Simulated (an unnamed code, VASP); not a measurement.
## TaF3 in VASP and in the unnamed code

The input INCAR:

```
ALGO     = Normal         # electronic algorithm
EDIFF    = 1E-6           # SCF threshold, eV
ENCUT    = 600            # plane-wave cutoff, eV
GGA      = PE             # functional
GGA_COMPAT= F            
ISIF     = 2              # what is computed and relaxed
ISMEAR   = -1             # smearing method
LASPH    = T              # aspherical terms in the spheres
LCHARG   = F              # write CHGCAR
LREAL    = F              # projectors in reciprocal space
LWAVE    = F              # write WAVECAR
NBANDS   = 24             # bands
NELM     = 120            # most SCF steps
PREC     = Accurate       # precision mode
SIGMA    = 0.1            # smearing width, eV
```

KPOINTS

```
k-points
0
Gamma
  3 3 3
```

File POSCAR:

```
TaF3
1.0
    3.9012000000      0.0000000000      0.0000000000
    0.0000000000      3.9012000000      0.0000000000
    0.0000000000      0.0000000000      3.9012000000
Ta F
1 3
Direct
   -0.0010551932      0.0001184355      0.0004059509
    0.5065475379      0.0006073165      0.0007249570
   -0.0031871600      0.4963933783     -0.0046184910
    0.0066896321      0.0018712946      0.5000271125
```

Input for the unnamed code:

```yaml
crystal:
  lattice:
    - [3.9012, 0.0, 0.0]
    - [0.0, 3.9012, 0.0]
    - [0.0, 0.0, 3.9012]
  atoms:
    - { symbol: Ta, position: [-0.001055193156030481, 0.00011843547418421548, 0.0004059509463469148] }
    - { symbol: F, position: [0.5065475378613287, 0.000607316489938761, 0.0007249570197903936] }
    - { symbol: F, position: [-0.0031871600428557572, 0.4963933783062739, -0.00461849103278337] }
    - { symbol: F, position: [0.006689632050192263, 0.0018712945651854984, 0.5000271125132988] }
kpoints:
  mp_grid:
    grid: [3, 3, 3]
hamiltonian:
  xc: pbe
scf:
  occupations:
    method: fermi_dirac
output:
  forces: true
```

Alike in both runs: task single point; functional PBE; k mesh 3 × 3 × 3; no spin polarisation.

|  | VASP | unnamed code |
| --- | --- | --- |
| version | VASP 6.6.1 | unnamed code |
| potentials or method | VASP PAW PBE potentials, release 64 (Ta_pv, F) | plane waves, PAW |
| plane-wave cutoff (eV) | 600 | 420 |
| occupations | fermi-dirac, width 0.1 eV | fermi-dirac |
| valence electrons in the cell | 32 | 34 |

The unnamed code gave:

```
rms of the force components (eV/Å) : 0.483
```

**Question.** Estimate VASP's values.

**Answer.** rms of the force components (eV/Å): 0.504.

Atom by atom the forces differ by 0.022 eV/Å (rms over components). VASP's potentials hold 32 valence electrons a cell and the unnamed code's 34, so a difference there can come from the potentials and not from the codes.

The k mesh is coarse, so the values compare programs but aren't converged. Neither program's run includes spin-orbit coupling.
